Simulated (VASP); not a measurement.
## Sc4Al: single point with PBE

Sc4Al:

```
Sc Al
1.0
    -3.54797    3.54797    2.23541
     3.54797   -3.54797    2.23541
     3.54797    3.54797   -2.23541
Sc Al
4 1
Direct
  0.79985 0.39174 0.19160
  0.39174 0.20015 0.59189
  0.60826 0.79985 0.40811
  0.20015 0.60826 0.80840
  0.00000 0.00000 0.00000
```

```json
{"Program": "VASP 6.6.1", "Task": "single point", "Functional": "PBE", "Potentials or basis": "VASP PAW PBE potentials, release 64 (Sc_sv, Al)", "Cutoff": "520 eV", "k mesh": "10 × 10 × 10", "Occupations": "fermi-dirac, width 0.15 eV", "Spin": "no spin polarisation", "Dipole correction": "no", "Further INCAR settings": "ALGO = Fast; EDIFF = 1e-06; NBANDS = 32"}
```

* Pressure: 0.0 GPa
* Band gap on the k mesh: zero (an odd number of electrons rules out a gap without spin polarisation)

Levels at points of the mesh, in eV from the Fermi level:
```tsv
k point	band 21	band 22	band 23	band 24	band 25	band 26	band 27	band 28
(0.00, 0.00, 0.00)	-0.97	-0.41	-0.06	-0.06	0.05	0.57	0.57	1.03
(0.50, 0.00, 0.00)	-1.05	-0.60	-0.19	0.08	0.32	0.42	0.93	1.22
(0.50, 0.50, 0.00)	-0.49	-0.45	-0.37	-0.20	0.45	0.58	0.93	1.03
(0.50, 0.50, 0.50)	-1.30	-0.32	-0.30	0.04	0.83	0.83	1.07	1.07
```

Wall time 7.5 min on 1 thread of Intel(R) Xeon(R) 6975P-C (Granite Rapids) (shared host), peak memory 0.55 GiB.
